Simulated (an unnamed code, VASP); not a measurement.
Two plane-wave programs on WSe2

POSCAR

```
WSe2
1.0
    3.2972137488      0.0000000000      0.0000000000
   -1.6486068744      2.8554708682      0.0000000000
    0.0000000000      0.0000000000      7.1548213373
W Se
1 2
Direct
    0.0000000000      0.0000000000      0.0000000000
    0.3333333333      0.6666666667      0.2328179824
    0.3333333333      0.6666666667      0.7671820176
```

File INCAR.step1:

```
SYSTEM = WSe2
ALGO = Normal ; EDIFF = 1E-5
ENCUT = 520 ; GGA = PE
ISIF = 2 ; ISMEAR = 0
KPAR = 2 ; LASPH = .True.
LREAL = .False. ; LWAVE = .True.
NBANDS = 20 ; NELM = 60
PREC = Accurate ; SIGMA = 0.01
```

Contents of INCAR.step2:

```
SYSTEM = WSe2
ALGO = Normal ; EDIFF = 1E-6
ENCUT = 520 ; GGA = PE
HFSCREEN = 0.2079 ; ISIF = 2
ISMEAR = 0 ; ISTART = 1
KPAR = 2 ; LASPH = .True.
LCHARG = .True. ; LHFCALC = .True.
LREAL = .False. ; LVHAR = .True.
LWAVE = .False. ; NBANDS = 20
NELM = 60 ; PREC = Accurate
PRECFOCK = Normal ; SIGMA = 0.01
```

File KPOINTS:

```
k-points
0
Gamma
  6 6 4
  0 0 0
```

Input for the unnamed code:

```yaml
crystal:
  lattice:
    - [3.2972137488, 0.0, 0.0]
    - [-1.6486068744, 2.8554708682, 0.0]
    - [0.0, 0.0, 7.1548213373]
  atoms:
    - { symbol: W, position: [0.0, 0.0, 0.0] }
    - { symbol: Se, position: [0.3333333333, 0.6666666667, 0.2328179824] }
    - { symbol: Se, position: [0.3333333333, 0.6666666667, 0.7671820176] }
kpoints:
  mp_grid: { grid: [6, 6, 4] }
  band_path:
    path:
      - [0.0, 0.0, 0.0]
      - [0.5, 0.0, 0.0]
      - [0.3333333333, 0.3333333333, 0.0]
      - [0.0, 0.0, 0.5]
      - [0.5, 0.0, 0.5]
      - [0.3333333333, 0.3333333333, 0.5]
      - [0.177083, 0.177083, 0.0]
    npoints: 1
hamiltonian:
  xc: hse06
scf:
  occupations: { method: fixed }
  n_extra_bands: 4
output:
  forces: true
  stress: true
  eigenvalues: true
```

Change from the starting cell: uniaxial_z strain -0.4%.

Alike in both runs: task single point; functional HSE06; k mesh 6 × 6 × 4; no spin polarisation.

|  | VASP | unnamed code |
| --- | --- | --- |
| version | VASP 6.6.1 | unnamed code |
| potentials or method | VASP PAW PBE potentials, release 64 (W_sv, Se) | plane waves, PAW |
| plane-wave cutoff (eV) | 520 | 420 |
| occupations | gaussian, width 0.01 eV | fixed |
| valence electrons in the cell | 26 | 46 |

|  | VASP | unnamed code | unnamed code less VASP |
| --- | --- | --- | --- |
| gap on the k mesh at the Fermi level (eV) | 1.88 | 1.88 | -0.001 |
| pressure (GPa) | -1.0 | -0.8 | +0.24 |
| traceless stress, the component that is largest in VASP (GPa) | 0.62 | 0.66 | +0.048 |
| rms of the force components (eV/Å) | 0.125 | 0.110 | -0.0147 |

Atom by atom the forces differ by 0.015 eV/Å (rms over components). VASP's potentials hold 26 valence electrons a cell and the unnamed code's 46, so a difference there can come from the potentials and not from the codes. The unnamed code's warnings: stress exchange threshold loose, stress scf threshold loose.

Neither program's run includes spin-orbit coupling.

Cost of the runs:

|  | unnamed code | VASP |
| --- | --- | --- |
| wall time | 79 s | not given |
| run on | 4 threads | 2 cores (one MPI rank each) |
| processor | Intel Xeon Platinum 8259CL (Skylake/Cascade Lake) | Intel Xeon Platinum 8175M (Skylake/Cascade Lake) |
| launch command | `dft run input.yaml --threads 4 --pin off --max-ram 5529MiB --backend cpu --events-out ev --progress --plain --runs-dir out` | `mpirun -np 2 vasp_std > vasp.out` |

Each run was timed once on a shared host, so it is rough. A run may also have computed things that aren't shown. The unnamed code was a development build. These times show the scale of the cost.
